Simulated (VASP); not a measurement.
**W: single point with PBEsol**

Crystal: W.

```
CELL_PARAMETERS angstrom
5.13333 0.00000 0.00000
0.00000 5.13333 0.00000
0.00000 0.00000 5.13333
ATOMIC_POSITIONS crystal
W 0.50000 0.25000 0.00000
W 0.50000 0.75000 0.00000
W 0.75000 0.00000 0.50000
W 0.25000 0.00000 0.50000
W 0.00000 0.50000 0.75000
W 0.00000 0.50000 0.25000
W 0.50000 0.50000 0.50000
W 0.00000 0.00000 0.00000
```

```json
{
 "Program": "VASP 6.6.1",
 "Task": "single point",
 "Functional": "PBEsol",
 "Potentials or basis": "VASP PAW PBE potentials, release 64 (W_sv)",
 "Cutoff": "520 eV",
 "k mesh": "9 × 9 × 9",
 "Occupations": "gaussian, width 0.05 eV",
 "Spin": "no spin polarisation"
}
```

The pressure is -16.1 GPa and the band gap on the k mesh is zero (bands 56 and 57 overlap by 0.67 eV).

Levels at points of the mesh, in eV from the Fermi level:
| k point | band 52 | band 53 | band 54 | band 55 | band 56 | band 57 | band 58 | band 59 | band 60 | band 61 |
| --- | --- | --- | --- | --- | --- | --- | --- | --- | --- | --- |
| (0.00, 0.00, 0.00) | -2.01 | -1.39 | -1.39 | -0.42 | -0.42 | -0.42 | 1.54 | 1.54 | 1.54 | 1.59 |

Wall time 12 min on 1 thread of AMD EPYC 7R43 64-Core Processor (Zen 3), on a shared host, peak memory 0.33 GiB.

Caveat: the cell stands under tension; the PAW data sets were made with another functional, which shifts forces and pressure a little; spin-orbit coupling is left out, which moves the levels of the heavy elements.
